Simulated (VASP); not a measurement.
# Ru5C2 in VASP: further runs

Ru5C2 is run at these levels: PBE+D3(BJ); tasks: single point, relaxation of the atoms.

All numbers are computed with VASP 6.6.1; they aren't measurements. Logs are shortened: lines on timing, memory, paths and dates and some standing lists are left out, and cuts for length are marked.

## 1. The cell of the first run

The cell holds a slab with vacuum, 7 atoms: a = 2.706 Å, b = 2.706 Å, c = 26.764 Å, α = 90.00°, β = 90.00°, γ = 120.00°.

## 2. Single point, PBE+D3(BJ)

The input, INCAR:

```
  PREC = Accurate
  ENCUT = 520
  EDIFF = 1E-7
  ISMEAR = 0
  SIGMA = 0.05
  LREAL = F
  LASPH = T
  NELM = 100
  ALGO = Normal
  ISIF = 2
  LWAVE = F
  LCHARG = F
  LDIPOL = T
  IDIPOL = 3
  DIPOL = 0.5 0.5 0.529
  GGA = PE
  IVDW = 12
  NBANDS = 48
```

The input, KPOINTS:

```
Automatic mesh
0
Gamma
  16 16 1
```

The input, POSCAR:

```
Ru5C2
1.0
    2.7060000000      0.0000000000      0.0000000000
   -1.3530000000      2.3434647426      0.0000000000
    0.0000000000      0.0000000000     26.7640000000
Ru C
5 2
Direct
    0.0000000000      0.0000000000      0.2989089822
    0.3333333333      0.6666666667      0.3789044986
    0.0000000000      0.0000000000      0.4577906413
    0.3333333333      0.6666666667      0.5388112602
    0.0000000000      0.0000000000      0.6149628369
    0.3333333333      0.6666666667      0.7084166676
    0.6666666667      0.3333333333      0.7082581799
```

Potentials or basis: VASP PAW PBE potentials, release 64 (Ru_pv, C).

Command:

```
> cat potpaw_PBE.64/Ru_pv/POTCAR potpaw_PBE.64/C/POTCAR > POTCAR
> mpirun -np 1 vasp_std > vasp.out
```

OUTCAR:

```text
PREC = Accurate
   ENCUT = 520
   EDIFF = 1E-7
   ISMEAR = 0
   LREAL = F
   LASPH = T
   NELM = 100
   ISIF = 2
   GGA = PE
   IVDW = 12
 IVDW          = 12

 ion  position               nearest neighbor table
   1  0.000  0.000  0.299-   2 2.65   2 2.65   2 2.65
   2  0.333  0.667  0.379-   3 2.63   3 2.63   3 2.63   1 2.65   1 2.65   1 2.65
   3  0.000  0.000  0.458-   2 2.63   2 2.63   2 2.63   4 2.67   4 2.67   4 2.67
   4  0.333  0.667  0.539-   5 2.57   5 2.57   5 2.57   3 2.67   3 2.67   3 2.67
   5  0.000  0.000  0.615-   4 2.57   4 2.57   4 2.57
   6  0.333  0.667  0.708-   7 1.56   7 1.56   7 1.56
   7  0.667  0.333  0.708-   6 1.56   6 1.56   6 1.56

  LATTYP: Found a hexagonal cell.
 ALAT       =     2.7060000000
 C/A-ratio  =     9.8906134516

  Lattice vectors:

 A1 = (   2.7060000000,   0.0000000000,   0.0000000000)
 A2 = (  -1.3530000000,   2.3434647426,   0.0000000000)
 A3 = (   0.0000000000,   0.0000000000,  26.7640000000)

Analysis of symmetry for initial positions (statically):
=====================================================================
 Subroutine PRICEL returns:
 Original cell was already a primitive cell.

 Routine SETGRP: Setting up the symmetry group for a
 hexagonal supercell.

 Subroutine GETGRP returns: Found  6 space group operations
 (whereof  6 operations were pure point group operations)
 out of a pool of 24 trial point group operations.

The static configuration has the point symmetry C_3v.

Analysis of symmetry for dynamics (positions and initial velocities):
=====================================================================
 Subroutine PRICEL returns:
 Original cell was already a primitive cell.

 Routine SETGRP: Setting up the symmetry group for a
 hexagonal supercell.

 Subroutine GETGRP returns: Found  6 space group operations
 (whereof  6 operations were pure point group operations)
 out of a pool of 24 trial point group operations.

The dynamic configuration has the point symmetry C_3v.

 Subroutine INISYM returns: Found  6 space group operations
 (whereof  6 operations are pure point group operations),
 and found     1 'primitive' translations

----------------------------------------------------------------------------------------

                                     Primitive cell

  volume of cell :     169.7216

  direct lattice vectors                    reciprocal lattice vectors
     2.706000000  0.000000000  0.000000000     0.369549150  0.213359301  0.000000000
    -1.353000000  2.343464743  0.000000000     0.000000000  0.426718603  0.000000000
     0.000000000  0.000000000 26.764000000     0.000000000  0.000000000  0.037363623

  length of vectors
     2.706000000  2.706000000 26.764000000     0.426718603  0.426718603  0.037363623

  position of ions in fractional coordinates (direct lattice)
     0.000000000  0.000000000  0.298908982
     0.333333333  0.666666667  0.378904499
     0.000000000  0.000000000  0.457790641
     0.333333333  0.666666667  0.538811260
     0.000000000  0.000000000  0.614962837
     0.333333333  0.666666667  0.708416668
     0.666666667  0.333333333  0.708258180

  ion indices of the primitive-cell ions
   primitive index   ion index
                 1           1
                 2           2
                 3           3
                 4           4
                 5           5
                 6           6
                 7           7

----------------------------------------------------------------------------------------

 KPOINTS: Automatic mesh

Automatic generation of k-mesh.
 Grid dimensions read from file:
 generate k-points for:   16   16    1

 Generating k-lattice:

  Cartesian coordinates                     Fractional coordinates (reciprocal lattice)
     0.023096822  0.013334956  0.000000000     0.062500000  0.000000000  0.000000000
     0.000000000  0.026669913  0.000000000     0.000000000  0.062500000  0.000000000
     0.000000000  0.000000000  0.037363623     0.000000000  0.000000000  1.000000000

  Length of vectors
     0.026669913  0.026669913  0.037363623

  Shift w.r.t. Gamma in fractional coordinates (k-lattice)
     0.000000000  0.000000000  0.000000000

 Subroutine IBZKPT returns following result:
 ===========================================

 Found     30 irreducible k-points:

 Following reciprocal coordinates:
            Coordinates               Weight
  0.000000  0.000000  0.000000      1.000000
  0.062500 -0.000000  0.000000      6.000000
  0.125000 -0.000000  0.000000      6.000000
  0.187500 -0.000000  0.000000      6.000000
  0.250000 -0.000000  0.000000      6.000000
  0.312500 -0.000000  0.000000      6.000000
[... 16 lines left out ...]
  0.187500  0.187500  0.000000      6.000000
  0.250000  0.187500  0.000000     12.000000
 [... further k-points ...]
   k-points           NKPTS =     30   k-points in BZ     NKDIM =     30   number of bands    NBANDS=     48
   number of dos      NEDOS =    301   number of ions     NIONS =      7
   total plane-waves  NPLWV =  80000
   dimension x,y,z NGX =    20 NGY =   20 NGZ =  200
   dimension x,y,z NGXF=    40 NGYF=   40 NGZF=  400
   ions per type =               5   2
   NGX,Y,Z   is equivalent  to a cutoff of  12.29, 12.29, 12.42 a.u.
   NGXF,Y,Z  is equivalent  to a cutoff of  24.57, 24.57, 24.85 a.u.
 SYSTEM =  unknown system
   PREC   = accura    normal or accurate (medium, high low for compatibility)
   ISTART =      0    job   : 0-new  1-cont  2-samecut
   ICHARG =      2    charge: 1-file 2-atom 10-const
   ISPIN  =      1    spin polarized calculation?
   LNONCOLLINEAR =      F non collinear calculations
   LSORBIT =      F    spin-orbit coupling
   LASPH  =      T    aspherical Exc in radial PAW
   ENCUT  =  520.0 eV  38.22 Ry    6.18 a.u.   5.03  5.03 49.76*2*pi/ulx,y,z
   NELM   =    100;   NELMIN=  2; NELMDL= -5     # of ELM steps
   EDIFF  = 0.1E-06   stopping-criterion for ELM
   LREAL  =      F    real-space projection
   EDIFFG = 0.1E-05   stopping-criterion for IOM
   NSW    =      0    number of steps for IOM
   IBRION =     -1    ionic relax: 0-MD 1-quasi-New 2-CG
   NFREE  =      0    steps in history (QN), initial steepest desc. (CG)
   ISIF   =      2    stress and relaxation
   ISYM   =      2    0-nonsym 1-usesym 2-fastsym
   POTIM  = 0.5000    time-step for ionic-motion
   TEBEG  =    0.0;   TEEND  =   0.0 temperature during run
   PSTRESS=    0.0 pullay stress
   NELECT =      78.0000    total number of electrons
   NUPDOWN=      -1.0000    fix difference up-down
   EMIN   =  10.00;   EMAX   =-10.00  energy-range for DOS
   EFERMI =   0.00;   METHOD = LEGACY
   ISMEAR =     0;   SIGMA  =   0.05  broadening in eV -4-tet -1-fermi 0-gaus
   EFERMI_NEDOS =   21; number of points for ismear=-14 and -15
   IALGO  =     38    algorithm
   IMIX   =      4    mixing-type and parameters
     AMIX     =   0.40;   BMIX     =  1.00
     AMIX_MAG =   1.60;   BMIX_MAG =  1.00
  volume/ion in A,a.u.               =      24.25       163.62
  Fermi-wavevector in a.u.,A,eV,Ry     =   1.263360  2.387405 21.715983  1.596080
  Thomas-Fermi vector in A             =   2.396721
   LORBIT       =      0    0 simple, 1 ext, 2 COOP (PROOUT), +10 PAW based schemes
   GGA     = PE    functional components
   LHFCALC =     F    Hartree Fock is set to
   AEXX    =    0.0000 exact exchange contribution
   IVDW    =    12    specifies the selected vdW correction
   LEPSILON=     F    determine dielectric tensor
   LRPA    =     F    only Hartree local field effects (RPA)
 non-spin polarized calculation
 Gauss-broadening in eV      SIGMA  =   0.05
  energy-cutoff  :      520.00
  volume of cell :      169.72
 maximum number of plane-waves:      4619
 NGX is ok and might be reduce to    20
   NGX =  9   NGY =  9   NGZ = 99

 dipolmoment           0.000000      0.000000      0.087025 electrons x Angstroem

 number of electron      77.9999989 magnetization

 dipolmoment           0.000000      0.000000     -0.032962 electrons x Angstroem

 Free energy of the ion-electron system (eV)
  ---------------------------------------------------
  ext. energy  EPLUGINS =         0.00000000
  ---------------------------------------------------
  free energy    TOTEN  =       -61.30691452 eV

  energy without entropy =      -61.30097094  energy(sigma->0) =      -61.30394273

 E-fermi :   3.5098     XC(G=0):  -7.3782

 val. band max:        3.4912302992   @ k =   0.2500  -0.0000   0.0000
 cond. band min:       3.5255837671   @ k =   0.5000  -0.0000   0.0000
 fundamental gap:      0.0343534679
 Fermi energy:         3.5097797611

 k-point     1 :       0.0000    0.0000    0.0000
  band No.  band energies     occupation
      1     -40.1919      2.00000
      2     -39.9221      2.00000
      3     -39.4517      2.00000
      4     -39.3544      2.00000
      5     -39.3544      2.00000
      6     -39.2475      2.00000
[... 40 lines left out ...]
     47       4.5360      0.00000
     48       4.6825      0.00000

 k-point     2 :       0.0625   -0.0000    0.0000
  band No.  band energies     occupation
      1     -40.1810      2.00000
      2     -39.9172      2.00000
      3     -39.4740      2.00000
      4     -39.3712      2.00000
      5     -39.3623      2.00000
      6     -39.2672      2.00000
[... 40 lines left out ...]
     47       4.6358      0.00000
     48       4.7223      0.00000

 k-point     3 :       0.1250   -0.0000    0.0000
  band No.  band energies     occupation
      1     -40.1500      2.00000
      2     -39.9049      2.00000
      3     -39.5449      2.00000
      4     -39.4304      2.00000
      5     -39.3847      2.00000
      6     -39.2995      2.00000
[... 1060 lines left out ...]
     47       5.9197      0.00000
     48       6.6543      0.00000

 k-point    24 :       0.2500    0.1875    0.0000
  band No.  band energies     occupation
      1     -40.0257      2.00000
      2     -39.9863      2.00000
      3     -39.8805      2.00000
      4     -39.8165      2.00000
      5     -39.6666      2.00000
      6     -39.5877      2.00000
[... 40 lines left out ...]
     47       6.5084      0.00000
     48       7.0902      0.00000

 [... further k-points ...]

------------------------ aborting loop because EDIFF is reached ----------------------------------------

 vacuum level on the upper side and lower side of the slab       (xc-potential included)        -0.616         0.295

 Edisp (eV)   -2.91383

 E8    (eV) :    -1.3106

  FORCE on cell =-STRESS in cart. coord.  units (eV):
  Direction    XX          YY          ZZ          XY          YZ          ZX
  --------------------------------------------------------------------------------------
  -------------------------------------------------------------------------------------
  Total     -11.45523   -11.45523    -1.66231    -0.00000     0.00000     0.00000
  in kB    -108.13771  -108.13771   -15.69228    -0.00000     0.00000     0.00000
  external pressure =      -77.32 kB  Pullay stress =        0.00 kB

 VOLUME and BASIS-vectors are now :
 -----------------------------------------------------------------------------
  energy-cutoff  :      520.00
  volume of cell :      169.72
      direct lattice vectors                 reciprocal lattice vectors
     2.706000000  0.000000000  0.000000000     0.369549150  0.213359301  0.000000000
    -1.353000000  2.343464743  0.000000000     0.000000000  0.426718603  0.000000000
     0.000000000  0.000000000 26.764000000     0.000000000  0.000000000  0.037363623

 POSITION                                       TOTAL-FORCE (eV/Angst)
 -----------------------------------------------------------------------------------
      0.00000      0.00000      8.00000         0.000000     -0.000000      0.777532
     -0.00000      1.56231     10.14100        -0.000000     -0.000000     -0.792284
      0.00000      0.00000     12.25231         0.000000     -0.000000      0.009133
     -0.00000      1.56231     14.42074         0.000000     -0.000000     -0.018354
      0.00000      0.00000     16.45887        -0.000000     -0.000000      0.024851
     -0.00000      1.56231     18.96006         0.000000     -0.000000     -0.004605
      1.35300      0.78115     18.95582        -0.000000      0.000000      0.003727
 -----------------------------------------------------------------------------------
    total drift:                                0.000000     -0.000000     -0.000338

  FREE ENERGIE OF THE ION-ELECTRON SYSTEM (eV)
  ---------------------------------------------------
  free  energy   TOTEN  =       -64.2207490854 eV

  energy  without entropy=      -64.2148055123  energy(sigma->0) =      -64.21777730

 vacuum level on the upper side and lower side of the slab         7.524         8.452
```

Wall time 5.6 min (1 thread of AMD EPYC 9R45 (Zen 5), shared host); peak memory 0.34 GiB.

Results:

```
Free energy                : -64.2207 eV
Largest force              : 0.792 eV/Å
Band gap on the k mesh     : zero (bands 39 and 40 overlap by 2.36 eV)
Dispersion energy per atom : -0.416 eV
```

Forces in eV/Å, atoms in the order of the input:
```
Ru   0.000  0.000  0.778
Ru   0.000  0.000 -0.792
Ru   0.000  0.000  0.009
Ru   0.000  0.000 -0.018
Ru   0.000  0.000  0.025
C    0.000  0.000 -0.005
C    0.000  0.000  0.004
```

Levels at points of the mesh, in eV from the Fermi level:
| k point | band 34 | band 35 | band 36 | band 37 | band 38 | band 39 | band 40 | band 41 | band 42 | band 43 |
| --- | --- | --- | --- | --- | --- | --- | --- | --- | --- | --- |
| (0.00, 0.00, 0.00) | -2.28 | -2.12 | -1.88 | -1.88 | -1.04 | -1.04 | -0.83 | -0.28 | -0.28 | 0.57 |
| (0.50, 0.00, 0.00) | -0.80 | -0.65 | 0.02 | 0.50 | 0.96 | 1.25 | 1.35 | 1.45 | 1.56 | 1.74 |

[end of part 1 of 2]

The gap in the log of VASP goes by the Fermi energy; the results here count the filled bands.